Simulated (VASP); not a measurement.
# Ga2O3: single point with PBE

Crystal: Ga2O3.

```
CELL_PARAMETERS angstrom
2.52898 1.46010 4.54132
-2.52898 1.46010 4.54132
0.00000 -2.92021 4.54132
ATOMIC_POSITIONS crystal
Ga 0.35584 0.35584 0.35584
Ga 0.14416 0.14416 0.14416
Ga 0.64416 0.64416 0.64416
Ga 0.85584 0.85584 0.85584
O 0.55310 0.94690 0.25000
O 0.25000 0.55310 0.94690
O 0.94690 0.25000 0.55310
O 0.44690 0.05310 0.75000
O 0.75000 0.44690 0.05310
O 0.05310 0.75000 0.44690
```

```
Program             : VASP 6.6.1
Task                : single point
Functional          : PBE
Potentials or basis : VASP PAW PBE potentials, release 64 (Ga_d, O)
Cutoff              : 600 eV
k mesh              : 9 × 9 × 9
Occupations         : gaussian, width 0.02 eV
Spin                : no spin polarisation
```

```
Pressure               : 0.7 GPa
Largest force          : 0.012 eV/Å
Band gap on the k mesh : 2.41 eV (least direct gap 2.62 eV)
```

Forces on the atoms (eV/Å):
```
Ga   0.000  0.000  0.012
Ga   0.000  0.000 -0.012
Ga   0.000  0.000 -0.012
Ga   0.000  0.000  0.012
O    0.002  0.000  0.000
O   -0.001  0.002  0.000
O   -0.001 -0.002  0.000
O   -0.002  0.000  0.000
O    0.001 -0.002  0.000
O    0.001  0.002  0.000
```

Stress tensor (GPa, compression positive):
```
0.72 0.00 0.00
0.00 0.72 0.00
0.00 0.00 0.60
```

Levels at points of the mesh, in eV from the valence-band top:
```tsv
k point	band 40	band 41	band 42	band 43	band 44	band 45	band 46	band 47	band 48	band 49
(0.00, 0.00, 0.00)	-0.30	-0.30	-0.30	-0.22	-0.22	2.41	6.32	6.57	8.52	9.86
```

It took 23 min on 1 thread of Intel Xeon 8259CL, with other jobs on the host, peak memory 0.59 GiB.

A k mesh can miss the band edges.
